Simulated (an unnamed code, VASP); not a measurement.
This is a calculation of TiCo for VASP 6.6.1.

POSCAR

```
TiCo
1.0
    2.9251528449      0.0000000000      0.0000000000
    0.0000000000      2.9251528449      0.0000000000
    0.0000000000      0.0000000000      2.9251528449
Co Ti
1 1
Direct
    0.5000000000      0.5000000000      0.5000000000
    0.0000000000      0.0000000000      0.0000000000
```

File INCAR.step1:

```
SYSTEM = TiCo
ALGO     = Normal         ! electronic algorithm
EDIFF    = 1E-5           ! SCF threshold, eV
ENCUT    = 520            ! plane-wave cutoff, eV
GGA      = PE             ! functional
ISIF     = 2              ! what is computed and relaxed
ISMEAR   = -1             ! smearing method
ISPIN    = 2              ! spin polarisation
LASPH    = .True.         ! aspherical terms in the spheres
LCHARG   = .False.        ! write CHGCAR
LMAXMIX  = 4              ! l up to which the mixer works
LORBIT   = 11             ! projections on sites
LREAL    = .False.        ! projectors in reciprocal space
LWAVE    = .True.         ! write WAVECAR
MAGMOM   = 2 1            ! initial moments
NBANDS   = 22             ! bands
NELM     = 150            ! most SCF steps
PREC     = Accurate       ! precision mode
SIGMA    = 0.05           ! smearing width, eV
```

INCAR.step2

```
SYSTEM = TiCo
AEXX     = 0.25           ! exact-exchange fraction
ALGO     = Normal         ! electronic algorithm
EDIFF    = 1E-7           ! SCF threshold, eV
ENCUT    = 520            ! plane-wave cutoff, eV
GGA      = PE             ! functional
ISIF     = 2              ! what is computed and relaxed
ISMEAR   = -1             ! smearing method
ISPIN    = 2              ! spin polarisation
ISTART   = 1            
LASPH    = .True.         ! aspherical terms in the spheres
LCHARG   = .False.        ! write CHGCAR
LHFCALC  = .True.         ! exact exchange
LMAXMIX  = 4              ! l up to which the mixer works
LORBIT   = 11             ! projections on sites
LREAL    = .False.        ! projectors in reciprocal space
LWAVE    = .False.        ! write WAVECAR
MAGMOM   = 2 1            ! initial moments
NBANDS   = 22             ! bands
NELM     = 150            ! most SCF steps
PREC     = Accurate       ! precision mode
PRECFOCK = Normal       
SIGMA    = 0.05           ! smearing width, eV
```

File KPOINTS:

```
k-points
0
Gamma
  4 4 4
  0 0 0
```

Potentials or basis: VASP PAW PBE potentials, release 64 (Co, Ti_sv).

Launch:

```bash
$ cat potpaw_PBE.64/Co/POTCAR potpaw_PBE.64/Ti_sv/POTCAR > POTCAR
$ cp INCAR.step1 INCAR
$ mpirun -np 1 vasp_std > vasp.out
$ cp INCAR.step2 INCAR
$ mpirun -np 1 vasp_std > vasp.out
```

Set up the same calculation for the unnamed code. Potentials there: unnamed-code PAW.

As run (the cutoff follows the program's own potentials):

File input.yaml:

```yaml
crystal:
  lattice:
    - [2.9251528449, 0.0, 0.0]
    - [0.0, 2.9251528449, 0.0]
    - [0.0, 0.0, 2.9251528449]
  atoms:
    - { symbol: Co, position: [0.5, 0.5, 0.5], spin: 2.0 }
    - { symbol: Ti, position: [0.0, 0.0, 0.0], spin: 1.0 }
hamiltonian:
  xc: pbe0
  pseudopotentials: { kind: paw }
magnetization:
  spin_polarized: true
kpoints:
  mp_grid: { grid: [4, 4, 4] }
scf:
  occupations: { method: fermi_dirac, width: 0.05 }
output:
  forces: true
  stress: true
  eigenvalues: true
```

Potentials or basis: unnamed-code PAW.

Command:

```bash
$ dft run input.yaml --threads 2 --pin off --max-ram 5632MiB --backend cpu --events-out ev --progress --plain --runs-dir out
```

Both were run:

|  | VASP | unnamed code | unnamed code less VASP |
| --- | --- | --- | --- |
| gap on the k mesh at the Fermi level (eV) | none | none | - |
| pressure (GPa) | 12.9 | 13.8 | +0.89 |
| net moment per atom (μB) | 0.45 | 0.45 | 0.000 |
| size of the moment on the site where the two differ most (μB) | 1.49 | 1.56 | +0.070 |

Site moments also hang on the region over which each program counts them. A gap of «none» marks a metal or a gap that the smearing closes. With one functional, cell and mesh, what is left measures potentials, basis and numerics. VASP's potentials hold 21 valence electrons a cell and the unnamed code's 29, so a difference there can come from the potentials and not from the codes.

The k mesh is coarse, so the values compare programs but aren't converged. Noted on the unnamed code's run: the magnetic or orbital state may not be the lowest.

Time and hardware:

- unnamed code: 86 s of wall time on 2 threads of an Intel Xeon at 2.5 GHz (Skylake/Cascade Lake), started by `dft run input.yaml --threads 2 --pin off --max-ram 5632MiB --backend cpu --events-out ev --progress --plain --runs-dir out`.

Each time is that of a single run on a host shared with other jobs, which can slow it. A time includes anything else that the run computed. The unnamed code was a development build.
